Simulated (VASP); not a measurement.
# C11O in VASP: notebook

The runs below take C11O through single point, with PBE+D3(BJ).

All numbers are computed with VASP 6.6.1; they aren't measurements. Logs are shortened: lines on timing, memory, paths and dates and some standing lists are left out, and cuts for length are marked.

## Step 1: The cell of the first run

The cell holds a slab with vacuum, 12 atoms: a = 3.647 Å, b = 4.269 Å, c = 23.581 Å, α = 90.00°, β = 90.00°, γ = 112.97°.

## Step 2: Single point, PBE+D3(BJ)

INCAR reads:

```
ALGO     = Normal         # electronic algorithm
DIPOL    = 0.5 0.5 0.313
EDIFF    = 1E-7           # SCF threshold, eV
ENCUT    = 520            # plane-wave cutoff, eV
GGA      = PE             # functional
IDIPOL   = 3            
ISIF     = 2              # what is computed and relaxed
ISMEAR   = 0              # smearing method
IVDW     = 12             # dispersion correction
LASPH    = True           # aspherical terms in the spheres
LCHARG   = True           # write CHGCAR
LDIPOL   = True         
LELF     = True           # ELF
LREAL    = False          # projectors in reciprocal space
LVACPOTAV= True         
LVHAR    = True         
LWAVE    = False          # write WAVECAR
NBANDS   = 37             # bands
NELM     = 60             # most SCF steps
PREC     = Accurate       # precision mode
SIGMA    = 0.05           # smearing width, eV
```

KPOINTS reads:

```
k-points
0
Gamma
  8 7 1
```

POSCAR reads:

```
C11O
1.0
    3.6473242347      0.0000000000      0.0000000000
   -1.6658829406      3.9310150970      0.0000000000
    0.0000000000      0.0000000000     23.5809581735
C O
11 1
Direct
    0.5001799340      0.3333933113      0.1696283913
    0.4998200660      0.6666066887      0.1696283913
    0.5001799340      0.8333933113      0.2218942371
    0.4998200660      0.1666066887      0.2218942371
    0.5000212339      0.3353169667      0.2741412245
    0.4999787661      0.6646830333      0.2741412245
    0.5001286265      0.8366480408      0.3266192407
    0.4998713735      0.1633519592      0.3266192407
    0.4997623712      0.3544335279      0.3744953071
    0.5002376288      0.6455664721      0.3744953071
    0.9997623712      0.6044335279      0.5377626337
    0.9997623712      0.6044335279      0.4889944712
```

Potentials or basis: VASP PAW PBE potentials, release 64 (C, O).

Launch:

```bash
cat potpaw_PBE.64/C/POTCAR potpaw_PBE.64/O/POTCAR > POTCAR
mpirun -np 1 vasp_std > vasp.out
```

OUTCAR:

```text
EDIFF = 1E-7
   ENCUT = 520
   GGA = PE
   ISIF = 2
   ISMEAR = 0
   IVDW = 12
   LASPH = True
   LREAL = False
   NELM = 60
   PREC = Accurate
 IVDW          = 12

 ion  position               nearest neighbor table
   1  0.500  0.333  0.170-   4 1.42   2 1.42
   2  0.500  0.667  0.170-   3 1.42   1 1.42
   3  0.500  0.833  0.222-   2 1.42   4 1.42   6 1.43
   4  0.500  0.167  0.222-   1 1.42   3 1.42   5 1.43
   5  0.500  0.335  0.274-   6 1.41   4 1.43   8 1.44
   6  0.500  0.665  0.274-   5 1.41   3 1.43   7 1.44
   7  0.500  0.837  0.327-  10 1.39   8 1.40   6 1.44
   8  0.500  0.163  0.327-   9 1.39   7 1.40   5 1.44
   9  0.500  0.354  0.374-  10 1.24   8 1.39
  10  0.500  0.646  0.374-   9 1.24   7 1.39
  11  1.000  0.604  0.538-  12 1.15
  12  1.000  0.604  0.489-  11 1.15

  LATTYP: Found a simple monoclinic cell.
 ALAT       =     3.6473242347
 B/A-ratio  =     6.4652760918
 C/A-ratio  =     1.1705653965
 COS(beta)  =    -0.3901884655

  Lattice vectors:

 A1 = (   3.6473242347,   0.0000000000,   0.0000000000)
 A2 = (   0.0000000000,   0.0000000000, -23.5809581735)
 A3 = (  -1.6658829406,   3.9310150970,   0.0000000000)

Analysis of symmetry for initial positions (statically):
=====================================================================
 Subroutine PRICEL returns:
 Original cell was already a primitive cell.

 Routine SETGRP: Setting up the symmetry group for a
 simple monoclinic supercell.

 Subroutine GETGRP returns: Found  1 space group operations
 (whereof  1 operations were pure point group operations)
 out of a pool of  4 trial point group operations.

The static configuration has the point symmetry C_1 .

Analysis of symmetry for dynamics (positions and initial velocities):
=====================================================================
 Subroutine PRICEL returns:
 Original cell was already a primitive cell.

 Routine SETGRP: Setting up the symmetry group for a
 simple monoclinic supercell.

 Subroutine GETGRP returns: Found  1 space group operations
 (whereof  1 operations were pure point group operations)
 out of a pool of  4 trial point group operations.

The dynamic configuration has the point symmetry C_1 .

 Subroutine INISYM returns: Found  1 space group operations
 (whereof  1 operations are pure point group operations),
 and found     1 'primitive' translations

----------------------------------------------------------------------------------------

                                     Primitive cell

  volume of cell :     338.0964

  direct lattice vectors                    reciprocal lattice vectors
     3.647324235  0.000000000  0.000000000     0.274173596  0.116189102  0.000000000
    -1.665882941  3.931015097  0.000000000     0.000000000  0.254387219  0.000000000
     0.000000000  0.000000000 23.580958174     0.000000000  0.000000000  0.042407098

  length of vectors
     3.647324235  4.269431539 23.580958174     0.297776876  0.254387219  0.042407098

  position of ions in fractional coordinates (direct lattice)
     0.500179934  0.333393311  0.169628391
     0.499820066  0.666606689  0.169628391
     0.500179934  0.833393311  0.221894237
     0.499820066  0.166606689  0.221894237
     0.500021234  0.335316967  0.274141224
     0.499978766  0.664683033  0.274141224
     0.500128627  0.836648041  0.326619241
     0.499871373  0.163351959  0.326619241
     0.499762371  0.354433528  0.374495307
     0.500237629  0.645566472  0.374495307
     0.999762371  0.604433528  0.537762634
     0.999762371  0.604433528  0.488994471

  ion indices of the primitive-cell ions
   primitive index   ion index
                 1           1
                 2           2
                 3           3
                 4           4
                 5           5
                 6           6
                 7           7
                 8           8
                 9           9
                10          10
                11          11
                12          12

----------------------------------------------------------------------------------------

 KPOINTS: k-points

Automatic generation of k-mesh.
 Grid dimensions read from file:
 generate k-points for:    8    7    1

 Generating k-lattice:

  Cartesian coordinates                     Fractional coordinates (reciprocal lattice)
     0.034271699  0.014523638  0.000000000     0.125000000  0.000000000  0.000000000
     0.000000000  0.036341031  0.000000000     0.000000000  0.142857143  0.000000000
     0.000000000  0.000000000  0.042407098     0.000000000  0.000000000  1.000000000

  Length of vectors
     0.037222110  0.036341031  0.042407098

  Shift w.r.t. Gamma in fractional coordinates (k-lattice)
     0.000000000  0.000000000  0.000000000

 Subroutine IBZKPT returns following result:
 ===========================================

 Found     29 irreducible k-points:

 Following reciprocal coordinates:
            Coordinates               Weight
  0.000000  0.000000  0.000000      1.000000
  0.125000  0.000000  0.000000      2.000000
  0.250000  0.000000  0.000000      2.000000
  0.375000  0.000000  0.000000      2.000000
  0.500000  0.000000  0.000000      1.000000
  0.000000  0.142857  0.000000      2.000000
[... 16 lines left out ...]
  0.125000  0.428571  0.000000      2.000000
  0.250000  0.428571  0.000000      2.000000
 [... further k-points ...]
   k-points           NKPTS =     29   k-points in BZ     NKDIM =     29   number of bands    NBANDS=     37
   number of dos      NEDOS =    301   number of ions     NIONS =     12
   total plane-waves  NPLWV = 161280
   dimension x,y,z NGX =    28 NGY =   32 NGZ =  180
   dimension x,y,z NGXF=    56 NGYF=   64 NGZF=  360
   ions per type =              11   1
   NGX,Y,Z   is equivalent  to a cutoff of  12.76, 12.46, 12.69 a.u.
   NGXF,Y,Z  is equivalent  to a cutoff of  25.52, 24.92, 25.38 a.u.
 SYSTEM =  unknown system
   PREC   = accura    normal or accurate (medium, high low for compatibility)
   ISTART =      0    job   : 0-new  1-cont  2-samecut
   ICHARG =      2    charge: 1-file 2-atom 10-const
   ISPIN  =      1    spin polarized calculation?
   LNONCOLLINEAR =      F non collinear calculations
   LSORBIT =      F    spin-orbit coupling
   LASPH  =      T    aspherical Exc in radial PAW
   ENCUT  =  520.0 eV  38.22 Ry    6.18 a.u.   6.78  7.94 43.84*2*pi/ulx,y,z
   NELM   =     60;   NELMIN=  2; NELMDL= -5     # of ELM steps
   EDIFF  = 0.1E-06   stopping-criterion for ELM
   LREAL  =      F    real-space projection
   EDIFFG = 0.1E-05   stopping-criterion for IOM
   NSW    =      0    number of steps for IOM
   IBRION =     -1    ionic relax: 0-MD 1-quasi-New 2-CG
   NFREE  =      0    steps in history (QN), initial steepest desc. (CG)
   ISIF   =      2    stress and relaxation
   ISYM   =      2    0-nonsym 1-usesym 2-fastsym
   POTIM  = 0.5000    time-step for ionic-motion
   TEBEG  =    0.0;   TEEND  =   0.0 temperature during run
   PSTRESS=    0.0 pullay stress
   NELECT =      50.0000    total number of electrons
   NUPDOWN=      -1.0000    fix difference up-down
   EMIN   =  10.00;   EMAX   =-10.00  energy-range for DOS
   EFERMI =   0.00;   METHOD = LEGACY
   ISMEAR =     0;   SIGMA  =   0.05  broadening in eV -4-tet -1-fermi 0-gaus
   EFERMI_NEDOS =   21; number of points for ismear=-14 and -15
   IALGO  =     38    algorithm
   IMIX   =      4    mixing-type and parameters
     AMIX     =   0.40;   BMIX     =  1.00
     AMIX_MAG =   1.60;   BMIX_MAG =  1.00
  volume/ion in A,a.u.               =      28.17       190.13
  Fermi-wavevector in a.u.,A,eV,Ry     =   0.865734  1.636001 10.197512  0.749496
  Thomas-Fermi vector in A             =   1.984021
   LORBIT       =      0    0 simple, 1 ext, 2 COOP (PROOUT), +10 PAW based schemes
   GGA     = PE    functional components
   LHFCALC =     F    Hartree Fock is set to
   AEXX    =    0.0000 exact exchange contribution
   IVDW    =    12    specifies the selected vdW correction
   LEPSILON=     F    determine dielectric tensor
   LRPA    =     F    only Hartree local field effects (RPA)
 non-spin polarized calculation
 Gauss-broadening in eV      SIGMA  =   0.05
  energy-cutoff  :      520.00
  volume of cell :      338.10
 maximum number of plane-waves:      9142
   NGX = 13   NGY = 15   NGZ = 87

 dipolmoment           0.000000      0.000000      0.012021 electrons x Angstroem

 number of electron      50.0000001 magnetization

 dipolmoment           0.000000      0.000000     -0.055760 electrons x Angstroem

 Free energy of the ion-electron system (eV)
  ---------------------------------------------------
  ext. energy  EPLUGINS =         0.00000000
  ---------------------------------------------------
  free energy    TOTEN  =       -97.25722379 eV

  energy without entropy =      -97.25407036  energy(sigma->0) =      -97.25564707

 E-fermi :  -2.9099     XC(G=0):  -4.3089

 val. band max:       -2.9132429637   @ k =  -0.1250   0.4286   0.0000
 cond. band min:      -2.8476245289   @ k =  -0.2500   0.4286   0.0000
 fundamental gap:      0.0656184348
 Fermi energy:        -2.9099260636

 k-point     1 :       0.0000    0.0000    0.0000
  band No.  band energies     occupation
      1     -26.8296      2.00000
      2     -21.6235      2.00000
      3     -19.7771      2.00000
      4     -17.0686      2.00000
      5     -16.2042      2.00000
      6     -15.6021      2.00000
[... 29 lines left out ...]
     36       3.2344      0.00000
     37       4.0535      0.00000
[... 918 lines left out ...]
     36       5.2089      0.00000
     37       5.4370      0.00000

 [... further k-points ...]

------------------------ aborting loop because EDIFF is reached ----------------------------------------

 Edisp (eV)   -1.30073

 E8    (eV) :    -0.3801

  FORCE on cell =-STRESS in cart. coord.  units (eV):
  Direction    XX          YY          ZZ          XY          YZ          ZX
  --------------------------------------------------------------------------------------
  -------------------------------------------------------------------------------------
  Total       0.19554    -1.52799    -3.21268     0.62122     0.05328     0.06877
  in kB       0.92663    -7.24087   -15.22431     2.94385     0.25248     0.32589
  external pressure =       -7.18 kB  Pullay stress =        0.00 kB

 VOLUME and BASIS-vectors are now :
 -----------------------------------------------------------------------------
  energy-cutoff  :      520.00
  volume of cell :      338.10
      direct lattice vectors                 reciprocal lattice vectors
     3.647324235  0.000000000  0.000000000     0.274173596  0.116189102  0.000000000
    -1.665882941  3.931015097  0.000000000     0.000000000  0.254387219  0.000000000
     0.000000000  0.000000000 23.580958174     0.000000000  0.000000000  0.042407098

 POSITION                                       TOTAL-FORCE (eV/Angst)
 -----------------------------------------------------------------------------------
      1.26892      1.31057      4.00000        -2.625947      6.143996      1.136193
      0.71252      2.62044      4.00000         2.625723     -6.144409      1.136665
      0.43598      3.27608      5.23248        -0.157835      0.382723     -1.176117
      1.54546      0.65493      5.23248         0.158358     -0.380869     -1.176016
      1.26514      1.31814      6.46451         0.007666     -0.005743     -0.002929
      0.71630      2.61288      6.46451        -0.004147      0.002554     -0.001383
      0.43037      3.28888      7.70199        -0.016007      0.006759      0.021287
      1.55107      0.64214      7.70199         0.007878     -0.000261      0.009703
      1.23235      1.39328      8.83096        -0.001723     -0.087382     -0.001613
      0.74909      2.53773      8.83096        -0.020093      0.060756     -0.039151
      2.63954      2.37604     12.68096        -0.002605     -0.001913     -0.700570
      2.63954      2.37604     11.53096         0.028731      0.023789      0.793931
 -----------------------------------------------------------------------------------
    total drift:                               -0.000280     -0.000227     -0.000297

  FREE ENERGIE OF THE ION-ELECTRON SYSTEM (eV)
  ---------------------------------------------------
  free  energy   TOTEN  =       -98.5579542391 eV

  energy  without entropy=      -98.5548008134  energy(sigma->0) =      -98.55637753

 vacuum level on the upper side and lower side of the slab         2.926         3.631
```

Run time: 6.6 min. Hardware: 1 thread of Intel Xeon 6975P-C (Granite Rapids), shared host; peak memory 0.56 GiB.

Results:

- Free energy: -98.5580 eV
- Largest force: 6.778 eV/Å
- Band gap on the k mesh: zero (bands 25 and 26 overlap by 0.74 eV)
- Dispersion energy per atom: -0.108 eV

Forces in eV/Å, atoms in the order of the input:
```
C   -2.626  6.144  1.136
C    2.626 -6.144  1.137
C   -0.158  0.383 -1.176
C    0.158 -0.381 -1.176
C    0.008 -0.006 -0.003
C   -0.004  0.003 -0.001
C   -0.016  0.007  0.021
C    0.008  0.000  0.010
C   -0.002 -0.087 -0.002
C   -0.020  0.061 -0.039
C   -0.003 -0.002 -0.701
O    0.029  0.024  0.794
```

[end of part 1 of 2]

The gap in the log of VASP goes by the Fermi energy; the results here count the filled bands.